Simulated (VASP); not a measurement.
# NaFeN in VASP: notebook, part 3 of 3

VASP 6.6.1. Earlier steps stand in the parts before.

## 4. Single point, r2SCAN (strain -4.1%)

POSCAR reads:

```
NaFeN
1.0
    2.8516243368      0.0000000000      0.0000000000
   -1.4258121684      2.4695791177      0.0000000000
    0.0000000000      0.0000000000      9.3327062359
Na Fe N
2 2 2
Direct
    0.6666666667      0.3333333333      0.7625300375
    0.3333333333      0.6666666667      0.2625300375
    0.0000000000      0.0000000000      0.5135790305
    0.0000000000      0.0000000000      0.0135790305
    0.3333333333      0.6666666667      0.5685309320
    0.6666666667      0.3333333333      0.0685309320
```

INCAR.step1 reads:

```
SYSTEM = NaFeN
PREC = Accurate
ENCUT = 520
ISMEAR = 0
SIGMA = 0.01
LREAL = .False.
LASPH = .True.
NELM = 100
NBANDS = 29
GGA = PE
ALGO = Normal
EDIFF = 1E-4
LWAVE = .True.
LCHARG = .False.
```

INCAR.step2 reads:

```
SYSTEM = NaFeN
PREC = Accurate
ENCUT = 520
EDIFF = 1E-7
ISMEAR = 0
SIGMA = 0.01
LREAL = .False.
LASPH = .True.
NELM = 100
ALGO = Normal
ISIF = 2
LWAVE = .False.
LCHARG = .True.
METAGGA = R2SCAN
LMIXTAU = .True.
LELF = .True.
LVHAR = .True.
NBANDS = 29
ISTART = 1
```

KPOINTS reads:

```
regular mesh
0
Gamma
  12 12 4
  0 0 0
```

Potentials or basis: VASP PAW PBE potentials, release 64 (Na_pv, Fe, N).

Command:

```bash
cat potpaw_PBE.64/Na_pv/POTCAR potpaw_PBE.64/Fe/POTCAR potpaw_PBE.64/N/POTCAR > POTCAR
cp INCAR.step1 INCAR
mpirun -np 1 vasp_std > vasp.out
cp INCAR.step2 INCAR
mpirun -np 1 vasp_std > vasp.out
```

OUTCAR:

```text
SYSTEM = NaFeN
   PREC = Accurate
   ENCUT = 520
   EDIFF = 1E-7
   ISMEAR = 0
   LREAL = .False.
   LASPH = .True.
   NELM = 100
   ISIF = 2
   METAGGA = R2SCAN
   ISTART = 1

 ion  position               nearest neighbor table
   1  0.667  0.333  0.763-   3 2.85   3 2.85   3 2.85   4 2.86   4 2.86   4 2.86
   2  0.333  0.667  0.263-   4 2.85   4 2.85   4 2.85   3 2.86   3 2.86   3 2.86
   3  0.000  0.000  0.514-   5 1.72   5 1.72   5 1.72   1 2.85   1 2.85   1 2.85   2 2.86   2 2.86
                             2 2.86
   4  0.000  0.000  0.014-   6 1.72   6 1.72   6 1.72   2 2.85   2 2.85   2 2.85   1 2.86   1 2.86
[... 982 lines left out ...]
  Total       10.7440151     10.7440151      4.6075960      0.0000000      0.0000000      0.0000000
  in kB      261.9113635    261.9113635    112.3212994      0.0000000      0.0000000      0.0000000
  external PRESSURE =     212.0480088 kB  Pullay stress =       0.0000000 kB

 VOLUME and BASIS-vectors are now :
 -----------------------------------------------------------------------------
  energy-cutoff  :      520.00
  volume of cell :       65.72
      direct lattice vectors                 reciprocal lattice vectors
     2.851624337  0.000000000  0.000000000     0.350677327  0.202463649  0.000000000
    -1.425812168  2.469579118  0.000000000     0.000000000  0.404927298  0.000000000
     0.000000000  0.000000000  9.332706236     0.000000000  0.000000000  0.107150056

 POSITION                                       TOTAL-FORCE (eV/Angst)
 -----------------------------------------------------------------------------------
      1.42581      0.82319      7.11647         0.000000      0.000000     -0.021560
     -0.00000      1.64639      2.45012        -0.000000      0.000000     -0.021560
      0.00000      0.00000      4.79308        -0.000000      0.000000     -0.258182
      0.00000      0.00000      0.12673        -0.000000      0.000000     -0.258182
     -0.00000      1.64639      5.30593        -0.000000      0.000000      0.279742
      1.42581      0.82319      0.63958         0.000000     -0.000000      0.279742
 -----------------------------------------------------------------------------------
    total drift:                                0.000000      0.000000     -0.028641

  FREE ENERGIE OF THE ION-ELECTRON SYSTEM (eV)
  ---------------------------------------------------
  free  energy   TOTEN  =       -53.6482968385 eV

  energy  without entropy=      -53.6482968385  energy(sigma->0) =      -53.64829684
```

It took 3.9 min on 1 thread of AMD EPYC 9R45 (Zen 5), shared host; peak memory 0.23 GiB.

Results:

| Item | Value |
| --- | --- |
| Free energy | -53.6483 eV |
| Pressure | 21.2 GPa |
| Largest force | 0.280 eV/Å |
| Band gap on the k mesh | 0.48 eV (least direct gap 0.56 eV) |

Forces in eV/Å, atoms in the order of the input:
```
Na   0.000  0.000 -0.022
Na   0.000  0.000 -0.022
Fe   0.000  0.000 -0.258
Fe   0.000  0.000 -0.258
N    0.000  0.000  0.280
N    0.000  0.000  0.280
```

Levels at points of the mesh, in eV from the valence-band top:
```tsv
k point	band 18	band 19	band 20	band 21	band 22	band 23
(0.00, 0.00, 0.00)	-0.71	-0.70	-0.70	2.37	3.59	4.96
(0.50, 0.00, 0.00)	-0.85	-0.57	-0.57	1.05	1.10	2.23
(0.00, 0.00, 0.50)	-0.71	-0.71	-0.71	2.80	2.80	4.98
(0.50, 0.00, 0.50)	-0.87	-0.57	-0.57	1.07	1.07	2.24
```

Caveat: the cell differs from its parent crystal (strain -4.1%); the stress differs along the axes, from 11 to 26 GPa; the PAW data sets were made with another functional, which shifts forces and pressure a little. A k mesh can miss the band edges.

## 5. Single point, r2SCAN

This run uses another cell than the first one, of 12.42 Å³/atom.

POSCAR reads:

```
NaFeN
1.0
    2.9738495534      0.0000000000      0.0000000000
   -1.4869247767      2.5754292603      0.0000000000
    0.0000000000      0.0000000000      9.7327210720
Na Fe N
2 2 2
Direct
    0.6666666667      0.3333333333      0.7608134567
    0.3333333333      0.6666666667      0.2608134567
    0.0000000000      0.0000000000      0.5182365476
    0.0000000000      0.0000000000      0.0182365476
    0.3333333333      0.6666666667      0.5655899957
    0.6666666667      0.3333333333      0.0655899957
```

INCAR.step1 reads:

```
PREC = Accurate
ENCUT = 520
ISMEAR = 0
SIGMA = 0.01
LREAL = F
LASPH = T
NELM = 80
NBANDS = 29
GGA = PE
ALGO = Normal
EDIFF = 1E-4
LWAVE = T
LCHARG = F
```

INCAR.step2 reads:

```
PREC = Accurate
ENCUT = 520
EDIFF = 1E-7
ISMEAR = 0
SIGMA = 0.01
LREAL = F
LASPH = T
NELM = 80
ALGO = Normal
ISIF = 2
LWAVE = F
LCHARG = F
METAGGA = R2SCAN
LMIXTAU = T
NBANDS = 29
ISTART = 1
```

KPOINTS reads:

```
Automatic mesh
0
Gamma
  12 12 4
```

Command:

```bash
cat potpaw_PBE.64/Na_pv/POTCAR potpaw_PBE.64/Fe/POTCAR potpaw_PBE.64/N/POTCAR > POTCAR
cp INCAR.step1 INCAR
mpirun -np 1 vasp_std > vasp.out
cp INCAR.step2 INCAR
mpirun -np 1 vasp_std > vasp.out
```

It took 4.6 min on 1 thread of AMD EPYC 9R45 (Zen 5), shared host; peak memory 0.25 GiB.

It converged, with:

- Free energy: -54.1887 eV
- Pressure: 1.3 GPa
- Largest force: 0.194 eV/Å
- Band gap on the k mesh: 0.53 eV (least direct gap 0.92 eV)

Forces on the atoms (eV/Å):
```
Na   0.000  0.000 -0.052
Na   0.000  0.000 -0.052
Fe   0.000  0.000 -0.142
Fe   0.000  0.000 -0.142
N    0.000  0.000  0.194
N    0.000  0.000  0.194
```

Stress tensor (GPa, compression positive):
```
 2.01  0.00  0.00
 0.00  2.01  0.00
 0.00  0.00 -0.18
```

Levels at points of the mesh, in eV from the valence-band top:
| k point | band 17 | band 18 | band 19 | band 20 | band 21 | band 22 | band 23 | band 24 |
| --- | --- | --- | --- | --- | --- | --- | --- | --- |
| (0.00, 0.00, 0.00) | -0.68 | -0.68 | -0.67 | -0.67 | 1.99 | 2.86 | 4.43 | 4.43 |
| (0.50, 0.00, 0.00) | -0.86 | -0.81 | -0.69 | -0.69 | 0.86 | 0.96 | 1.76 | 1.76 |
| (0.00, 0.00, 0.50) | -0.68 | -0.68 | -0.68 | -0.68 | 2.30 | 2.30 | 4.44 | 4.44 |
| (0.50, 0.00, 0.50) | -0.85 | -0.85 | -0.69 | -0.69 | 0.90 | 0.90 | 1.76 | 1.76 |

Caveat: the PAW data sets were made with another functional, which shifts forces and pressure a little.

## 6. Single point, PBE (uniaxial x strain +5.8%)

INCAR reads:

```
ALGO = Normal
EDIFF = 1E-7
ENCUT = 520
GGA = PE
ISIF = 2
ISMEAR = -1
LASPH = True
LCHARG = False
LREAL = False
LWAVE = False
NBANDS = 29
NELM = 100
PREC = Accurate
SIGMA = 0.02
```

KPOINTS reads:

```
k-points
0
Gamma
  12 12 4
```

POSCAR reads:

```
NaFeN
1.0
    3.1463328275      0.0000000000      0.0000000000
   -1.5731664138      2.5754292603      0.0000000000
    0.0000000000      0.0000000000      9.7327210720
Na Fe N
2 2 2
Direct
    0.6603446886      0.3206893773      0.7603775620
    0.3396553114      0.6793106227      0.2603775620
   -0.0061640624     -0.0123281248      0.5205429428
    0.0061640624      0.0123281248      0.0205429428
    0.3333304732      0.6666609464      0.5637194952
    0.6666695268      0.3333390536      0.0637194952
```

Potentials or basis: VASP PAW PBE potentials, release 64 (Na_pv, Fe, N).

Command:

```bash
cat potpaw_PBE.64/Na_pv/POTCAR potpaw_PBE.64/Fe/POTCAR potpaw_PBE.64/N/POTCAR > POTCAR
mpirun -np 1 vasp_std > vasp.out
```

Run time: 2.8 min. Hardware: 1 thread of AMD EPYC 9R45 (Zen 5), shared host; peak memory 0.35 GiB.

The run converged. Its results:

```
Free energy            : -36.1811 eV
Pressure               : -2.9 GPa
Largest force          : 0.191 eV/Å
Band gap on the k mesh : 0.20 eV (least direct gap 0.80 eV)
```

Forces on the atoms (eV/Å):
```
Na   0.000 -0.003  0.088
Na   0.000  0.003  0.088
Fe   0.000 -0.021 -0.190
Fe   0.000  0.021 -0.190
N    0.000  0.021  0.102
N    0.000 -0.021  0.102
```

Stress tensor (GPa, compression positive):
```
-8.24  0.00  0.00
 0.00 -1.25  0.00
 0.00  0.00  0.90
```

Levels at points of the mesh, in eV from the valence-band top:
| k point | band 18 | band 19 | band 20 | band 21 | band 22 | band 23 |
| --- | --- | --- | --- | --- | --- | --- |
| (0.00, 0.00, 0.00) | -0.75 | -0.61 | -0.61 | 1.64 | 2.23 | 3.54 |
| (0.50, 0.00, 0.00) | -0.89 | -0.67 | -0.66 | 0.58 | 0.76 | 1.26 |
| (0.00, 0.50, 0.00) | -0.80 | -0.75 | -0.75 | 0.77 | 0.85 | 0.95 |
| (0.00, 0.00, 0.50) | -0.75 | -0.61 | -0.61 | 1.85 | 1.85 | 3.55 |
| (0.50, 0.00, 0.50) | -1.01 | -0.67 | -0.67 | 0.68 | 0.68 | 1.26 |
| (0.00, 0.50, 0.50) | -0.89 | -0.75 | -0.75 | 0.81 | 0.81 | 0.95 |

Caveat: the cell differs from its parent crystal (uniaxial x strain +5.8%); the stress differs along the axes, from -8 to 1 GPa. Spin polarisation is off, so any magnetic state and its effect on volume and gap are missing.

## 7. Single point, HSE06 (strain -4.1%)

POSCAR reads:

```
NaFeN
1.0
    2.8516243368      0.0000000000      0.0000000000
   -1.4258121684      2.4695791177      0.0000000000
    0.0000000000      0.0000000000      9.3327062359
Na Fe N
2 2 2
Direct
    0.6666666667      0.3333333333      0.7625300375
    0.3333333333      0.6666666667      0.2625300375
    0.0000000000      0.0000000000      0.5135790305
    0.0000000000      0.0000000000      0.0135790305
    0.3333333333      0.6666666667      0.5685309320
    0.6666666667      0.3333333333      0.0685309320
```

INCAR.step1 reads:

```
PREC = Accurate ; ENCUT = 520
EDIFF = 1E-5 ; ISMEAR = 0
SIGMA = 0.01 ; LREAL = False
LASPH = True ; NELM = 80
ALGO = Normal ; ISIF = 2
LWAVE = True ; LCHARG = False
GGA = PE ; NBANDS = 29
KPAR = 4
```

INCAR.step2 reads:

```
PREC = Accurate ; ENCUT = 520
EDIFF = 1E-6 ; ISMEAR = 0
SIGMA = 0.01 ; LREAL = False
LASPH = True ; NELM = 80
ALGO = Normal ; ISIF = 2
LWAVE = False ; LCHARG = False
GGA = PE ; LHFCALC = True
HFSCREEN = 0.2079 ; PRECFOCK = Fast
ISTART = 1 ; NBANDS = 29
KPAR = 4
```

KPOINTS reads:

```
regular mesh
0
Gamma
  6 6 2
```

Command:

```bash
cat potpaw_PBE.64/Na_pv/POTCAR potpaw_PBE.64/Fe/POTCAR potpaw_PBE.64/N/POTCAR > POTCAR
cp INCAR.step1 INCAR
mpirun -np 4 vasp_std > vasp.out
cp INCAR.step2 INCAR
mpirun -np 4 vasp_std > vasp.out
```

Run time: 8.3 min. Hardware: 4 MPI ranks of Intel Xeon Platinum 8259CL at 2.50GHz (Skylake/Cascade Lake), shared host; peak memory 0.31 GiB.

It converged, with:

```
Free energy            : -43.4190 eV
Pressure               : 18.8 GPa
Largest force          : 0.333 eV/Å
Band gap on the k mesh : 1.15 eV (least direct gap 1.47 eV)
```

Forces on the atoms (eV/Å):
```
Na   0.000  0.000  0.072
Na   0.000  0.000  0.072
Fe   0.000  0.000  0.261
Fe   0.000  0.000  0.261
N    0.000  0.000 -0.333
N    0.000  0.000 -0.333
```

Stress tensor (GPa, compression positive):
```
23.14  0.00  0.00
 0.00 23.14  0.00
 0.00  0.00 10.15
```

Levels at points of the mesh, in eV from the valence-band top:
```tsv
k point	band 18	band 19	band 20	band 21	band 22	band 23
(0.00, 0.00, 0.00)	-1.23	-1.22	-1.22	2.87	4.25	6.17
(0.50, 0.00, 0.00)	-1.10	-0.77	-0.54	1.44	1.46	3.35
(0.00, 0.00, 0.50)	-1.23	-1.23	-1.23	3.38	3.38	6.34
(0.50, 0.00, 0.50)	-1.10	-0.65	-0.65	1.43	1.43	3.36
```

Caveat: the k points lie up to 0.42 Å⁻¹ apart; the cell differs from its parent crystal (strain -4.1%); the PAW data sets were made with another functional, which shifts forces and pressure a little. A k mesh can miss the band edges.

## 8. Summary

| level | cell | k mesh | smearing | grid for exact exchange (PRECFOCK) | share of exact exchange | screening parameter | gap on the mesh (eV) | pressure (GPa) | largest force (eV/Å) |
| --- | --- | --- | --- | --- | --- | --- | --- | --- | --- |
| PBE | a = 2.852, b = 2.852, c = 9.333 Å, angles 90.0, 90.0, 120.0°, 6 atoms, atomic positions A | 12 × 12 × 4 | fermi-dirac 0.02 eV | - | - | - | 0.32 | 25.1 | 0.49 |
| PBE | a = 2.974, b = 2.974, c = 9.733 Å, angles 90.0, 90.0, 120.0°, 6 atoms, atomic positions B | 12 × 12 × 4 | fermi-dirac 0.02 eV | - | - | - | 0.33 | 4.9 | 0.29 |
| r2SCAN | a = 2.852, b = 2.852, c = 9.333 Å, angles 90.0, 90.0, 120.0°, 6 atoms, atomic positions A | 12 × 12 × 4 | gaussian 0.01 eV | - | - | - | 0.48 | 21.2 | 0.28 |
| r2SCAN | a = 2.974, b = 2.974, c = 9.733 Å, angles 90.0, 90.0, 120.0°, 6 atoms, atomic positions B | 12 × 12 × 4 | gaussian 0.01 eV | - | - | - | 0.53 | 1.3 | 0.19 |
| PBE | a = 3.146, b = 3.018, c = 9.733 Å, angles 90.0, 90.0, 121.4°, 6 atoms, atomic positions C | 12 × 12 × 4 | fermi-dirac 0.02 eV | - | - | - | 0.20 | -2.9 | 0.19 |
| HSE06 | a = 2.852, b = 2.852, c = 9.333 Å, angles 90.0, 90.0, 120.0°, 6 atoms, atomic positions A | 6 × 6 × 2 | gaussian 0.01 eV | Fast | 0.25 | 0.2079 1/Å | 1.15 | 18.8 | 0.33 |

Alike in all rows: task single point; potentials or basis VASP PAW PBE potentials, release 64 (Na_pv, Fe, N); no spin polarisation; cutoff (eV) 520.

Caveats: some runs use coarse meshes; the PAW data sets were made with another functional, which shifts forces and pressure a little (at least some runs); the stress differs along the axes, from 15 to 30 GPa (at least some runs); the cell stands under pressure (at least some runs); the stress differs along the axes, from 11 to 26 GPa (at least some runs); the stress differs along the axes, from -8 to 1 GPa (at least some runs).

Total energies depend on the potentials used, so only differences within one code and one set of settings carry meaning.
